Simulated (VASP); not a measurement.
A run of VASP 6.6.1 is set up as follows.

The input INCAR:

```
SYSTEM = Al2Cu
PREC     = Accurate       ! precision mode
ENCUT    = 520            ! plane-wave cutoff, eV
EDIFF    = 1E-6           ! SCF threshold, eV
ISMEAR   = 0              ! smearing method
SIGMA    = 0.15           ! smearing width, eV
LREAL    = .FALSE.        ! projectors in reciprocal space
LASPH    = .TRUE.         ! aspherical terms in the spheres
NELM     = 80             ! most SCF steps
ALGO     = Fast           ! electronic algorithm
ISIF     = 2              ! what is computed and relaxed
LWAVE    = .FALSE.        ! write WAVECAR
LCHARG   = .FALSE.        ! write CHGCAR
GGA      = PE             ! functional
NBANDS   = 16             ! bands
```

File KPOINTS:

```
regular mesh
0
G
  16 16 16
  0 0 0
```

File POSCAR:

```
Al2Cu
1.0
   -2.0446280232      2.1979751249      2.8912313231
    2.0446280232     -2.1979751249      2.8912313231
    2.0446280232      2.1979751249     -2.8912313231
Al Cu
2 1
Direct
    0.7500000000      0.2500000000      0.5000000000
    0.2500000000      0.7500000000      0.5000000000
    0.5000000000      0.5000000000      0.0000000000
```

Potentials or basis: VASP PAW PBE potentials, release 64 (Al, Cu).

The run is started by

```bash
$ cat potpaw_PBE.64/Al/POTCAR potpaw_PBE.64/Cu/POTCAR > POTCAR
$ mpirun -np 1 vasp_std > vasp.out
```

Q: What does it give for the band gap on the k mesh?

A: Zero (an odd number of electrons rules out a gap without spin polarisation).

Q: What does it give for the largest force?

A: 0.228 eV/Å.

Forces on the atoms (eV/Å):
```
Al   0.000  0.000  0.228
Al   0.000  0.000 -0.228
Cu   0.000  0.000  0.000
```

Caveat: the cell differs from its parent crystal (strain +0.0750 x Voigt [0, 1, 0, 0, 0, 0]).

Timing: the PBE single point behind this (3 atoms in its input) needed 3.6 min (wall time) on one MPI rank of Intel Xeon 6975P-C (Granite Rapids). The host was shared with other jobs, which can slow a run.
